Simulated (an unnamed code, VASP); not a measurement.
**LiF in VASP and in the unnamed code**

POSCAR

```
LiF
1.0
    2.5162584444      0.0000000000      0.0000000000
    0.0000000000      2.5162584444      0.0000000000
    0.0000000000      0.0000000000      2.5162584444
Li F
1 1
Direct
    0.0000000000      0.0000000000      0.0000000000
    0.5000000000      0.5000000000      0.5000000000
```

File INCAR.step1:

```
SYSTEM = LiF
ALGO     = Normal         ! electronic algorithm
EDIFF    = 1E-5           ! SCF threshold, eV
ENCUT    = 1490           ! plane-wave cutoff, eV
GGA      = PE             ! functional
GGA_COMPAT= .FALSE.      
ISMEAR   = 0              ! smearing method
LASPH    = .TRUE.         ! aspherical terms in the spheres
LCHARG   = .FALSE.        ! write CHGCAR
LREAL    = .FALSE.        ! projectors in reciprocal space
LWAVE    = .TRUE.         ! write WAVECAR
NBANDS   = 12             ! bands
NELM     = 120            ! most SCF steps
PREC     = Accurate       ! precision mode
SIGMA    = 0.01           ! smearing width, eV
```

INCAR.step2

```
SYSTEM = LiF
ALGO     = Normal         ! electronic algorithm
EDIFF    = 1E-6           ! SCF threshold, eV
ENCUT    = 1490           ! plane-wave cutoff, eV
GGA_COMPAT= .FALSE.      
ISIF     = 2              ! what is computed and relaxed
ISMEAR   = 0              ! smearing method
ISTART   = 1            
LASPH    = .TRUE.         ! aspherical terms in the spheres
LCHARG   = .TRUE.         ! write CHGCAR
LELF     = .TRUE.         ! ELF
LMIXTAU  = .TRUE.       
LREAL    = .FALSE.        ! projectors in reciprocal space
LVHAR    = .TRUE.       
LWAVE    = .FALSE.        ! write WAVECAR
METAGGA  = R2SCAN         ! meta-GGA
NBANDS   = 12             ! bands
NELM     = 120            ! most SCF steps
PREC     = Accurate       ! precision mode
SIGMA    = 0.01           ! smearing width, eV
```

KPOINTS

```
k-points
0
G
  8 8 8
  0 0 0
```

Input for the unnamed code:

```yaml
crystal:
  lattice:
    - [2.5162584444, 0.0, 0.0]
    - [0.0, 2.5162584444, 0.0]
    - [0.0, 0.0, 2.5162584444]
  atoms:
    - { symbol: Li, position: [0.0, 0.0, 0.0] }
    - { symbol: F, position: [0.5, 0.5, 0.5] }
kpoints:
  mp_grid: { grid: [8, 8, 8] }
hamiltonian:
  xc: r2scan
scf:
  occupations: { method: fixed }
  n_extra_bands: 4
output:
  forces: true
  stress: true
  eigenvalues: true
  write_density: true
  write_potential: true
  elf: true
  volumetric_format: npy
```

Alike in both runs: task single point; functional r2SCAN; k mesh 8 × 8 × 8; no spin polarisation.

```csv
,VASP,unnamed code
version,VASP 6.6.1,unnamed code
potentials or method,"VASP PAW PBE potentials, release 64 (Li_sv, F_h)","plane waves, PAW"
plane-wave cutoff (eV),1490,500
occupations,"gaussian, width 0.01 eV",fixed
valence electrons in the cell,10,10
```

The unnamed code gave:

| Property | Result |
| --- | --- |
| gap on the k mesh at the Fermi level (eV) | 8.91 |
| pressure (GPa) | 0.0 |

**Question.** Which values does VASP return?

**Answer.** gap on the k mesh at the Fermi level (eV): 9.11; pressure (GPa): -1.0.

VASP's potentials were made for PBE, not for r2SCAN.

Time and hardware:

|  | VASP | unnamed code |
| --- | --- | --- |
| wall time | not given | 0.53 s |
| run on | 1 core | 4 threads |
| processor | Intel Xeon Platinum 8488C (Sapphire Rapids) | not recorded |
| launch command | `mpirun -np 1 vasp_std > vasp.out` | `dft run input.yaml --threads 4 --pin off --max-ram 3686MiB --backend cpu --events-out ev --progress --plain --runs-dir out` |

Each run was timed once on a host shared with other jobs, which can slow it. A time includes anything else that the run computed. The unnamed code was a development build.
